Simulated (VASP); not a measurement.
Set up this calculation in VASP 6.6.1, as the native input.

| Item | Value |
| --- | --- |
| Task | relaxation of cell and atoms |
| Functional | PBE |
| Potentials or basis | VASP PAW PBE potentials, release 64 (Zr_sv, Si) |
| Cutoff | 600 eV |
| k mesh | 6 × 6 × 6 |
| Occupations | fermi-dirac, width 0.1 eV |
| Spin | no spin polarisation |
| Dipole correction | no |
| Further INCAR settings | ALGO = Normal; EDIFF = 1e-06; IBRION = 2; EDIFFG = -0.01; NSW = 80; ISIF = 3 |

The structure of ZrSi2 lies in POSCAR:

```
ZrSi2
1.0
    1.8530000000     -7.3675000000      0.0000000000
    1.8530000000      7.3675000000      0.0000000000
    0.0000000000      0.0000000000      3.6720000000
Zr Si
2 4
Direct
    0.8946000000      0.1054000000      0.2500000000
    0.1054000000      0.8946000000      0.7500000000
    0.5522000000      0.4478000000      0.2500000000
    0.4478000000      0.5522000000      0.7500000000
    0.2496000000      0.7504000000      0.2500000000
    0.7504000000      0.2496000000      0.7500000000
```

These files were run (other wordings do the same):

INCAR

```
  ALGO = Normal
  EDIFF = 1E-6
  EDIFFG = -0.01
  ENCUT = 600
  GGA = PE
  IBRION = 2
  ISIF = 3
  ISMEAR = -1
  LASPH = True
  LCHARG = False
  LREAL = False
  LWAVE = False
  NELM = 60
  NSW = 80
  PREC = Accurate
  SIGMA = 0.1
```

KPOINTS

```
k-points
0
Gamma
  6 6 6
```

Potentials or basis: VASP PAW PBE potentials, release 64 (Zr_sv, Si).

Command:

```bash
$ cat potpaw_PBE.64/Zr_sv/POTCAR potpaw_PBE.64/Si/POTCAR > POTCAR
$ mpirun -np 1 vasp_std > vasp.out
```

It gave:

```
Relaxed volume                        : 16.81 Å³/atom
Relaxed cell                          : a = 7.615 Å, b = 7.615 Å, c = 3.674 Å, α = 90.00°, β = 90.00°, γ = 151.74°
Space group after relaxing (to 0.1 Å) : Cmcm (No. 63)
Energy gained by relaxing             : 0.9 meV/atom
Ionic steps                           : 11
Pressure after relaxing               : 0.0 GPa
Band gap on the k mesh                : zero (bands 20 and 21 overlap by 0.78 eV)
```

Run time: 10 min on 1 thread of Intel(R) Xeon(R) 6975P-C (Granite Rapids), with other jobs on the host, peak memory 0.43 GiB.
